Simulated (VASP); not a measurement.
Here is a VASP 6.6.1 calculation.

File INCAR:

```
PREC     = Accurate       # precision mode
ENCUT    = 520            # plane-wave cutoff, eV
EDIFF    = 1E-6           # SCF threshold, eV
ISMEAR   = -1             # smearing method
SIGMA    = 0.02           # smearing width, eV
LREAL    = F              # projectors in reciprocal space
LASPH    = T              # aspherical terms in the spheres
NELM     = 80             # most SCF steps
ALGO     = Normal         # electronic algorithm
ISIF     = 2              # what is computed and relaxed
LWAVE    = F              # write WAVECAR
LCHARG   = F              # write CHGCAR
GGA      = PE             # functional
IVDW     = 12             # dispersion correction
NBANDS   = 42             # bands
```

The input KPOINTS:

```
regular mesh
0
Gamma
  1 1 1
```

File POSCAR:

```
CO
1.0
    7.0338500000      0.0000000000      0.0000000000
    0.0000000000      7.0338500000      0.0000000000
    0.0000000000      0.0000000000      7.0338500000
O C
6 6
Direct
    0.8898540629      0.6335363990      0.3276157439
   -0.1459797977      0.2293196471      0.0273107900
    0.2671936422      0.8167362113      0.9044833199
    0.4864334610      0.4914378328      0.3850664999
    0.3383637695      0.0575360578      0.3537038748
    0.7085308899      0.6836085501      0.9003746170
    0.9244155050      0.7901789205      0.3113373188
   -0.1327011523      0.0707436184      0.0372768825
    0.2348784805      0.7339081726      0.7704884238
    0.3560070232      0.5344868031      0.2938078008
    0.4259118406     -0.0326848028      0.4529098573
    0.6911861925      0.7112178963      0.7399645998
```

Potentials or basis: VASP PAW PBE potentials, release 64 (O, C).

The run is started by

```console
$ cat potpaw_PBE.64/O/POTCAR potpaw_PBE.64/C/POTCAR > POTCAR
$ mpirun -np 1 vasp_gam > vasp.out
```

(1) Estimate the dispersion energy per atom.

(2) What does it give for the pressure?

(3) Predict the largest force.

Answers

(1) -0.048 eV.

(2) 1.1 GPa.

(3) 2.792 eV/Å.

Caveat: the k points lie up to 0.89 Å⁻¹ apart; the atoms stand as in a frame of molecular dynamics.

Timing: the PBE+D3(BJ) single point behind this (12 atoms in its input) took 43 s of wall time on one MPI rank of Intel Xeon 8259CL. The host was shared with other jobs, which can slow a run.
